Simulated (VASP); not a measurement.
A run of VASP 6.6.1 is set up as follows.

Contents of INCAR:

```
PREC = Accurate
ENCUT = 520
EDIFF = 1E-6
ISMEAR = 0
SIGMA = 0.15
LREAL = F
LASPH = T
NELM = 60
ALGO = Fast
ISIF = 2
LWAVE = F
LCHARG = T
GGA = PS
LELF = T
LVHAR = T
NBANDS = 17
```

KPOINTS

```
Automatic mesh
0
Gamma
  9 9 14
```

Contents of POSCAR:

```
Ba
1.0
    7.0919155192      0.0000000000      0.0000000000
   -3.5459577597      6.1417790011      0.0000000000
    0.0000000000      0.0000000000      3.8044354002
Ba
2
Direct
    0.3333333333      0.6666666667      0.5000000000
    0.6666666667      0.3333333333      0.5000000000
```

Potentials or basis: VASP PAW PBE potentials, release 64 (Ba_sv).

Command:

```bash
$ cat potpaw_PBE.64/Ba_sv/POTCAR > POTCAR
$ mpirun -np 1 vasp_std > vasp.out
```

Problem. What does it give for the band gap on the k mesh?

Solution. Zero (bands 10 and 11 overlap by 0.93 eV).

Problem. What does it give for the pressure?

Solution. -0.1 GPa.

Stress tensor (GPa, compression positive):
```
-0.29  0.00  0.00
 0.00 -0.29  0.00
 0.00  0.00  0.26
```

Caveat: the PAW data sets were made with another functional, which shifts forces and pressure a little; spin-orbit coupling is left out, which moves the levels of the heavy elements.

Cost: the PBEsol single point behind this (2 atoms in its input) took 6.9 min on one MPI rank of virtual AMD Turin. The host was shared, so the time is rough.
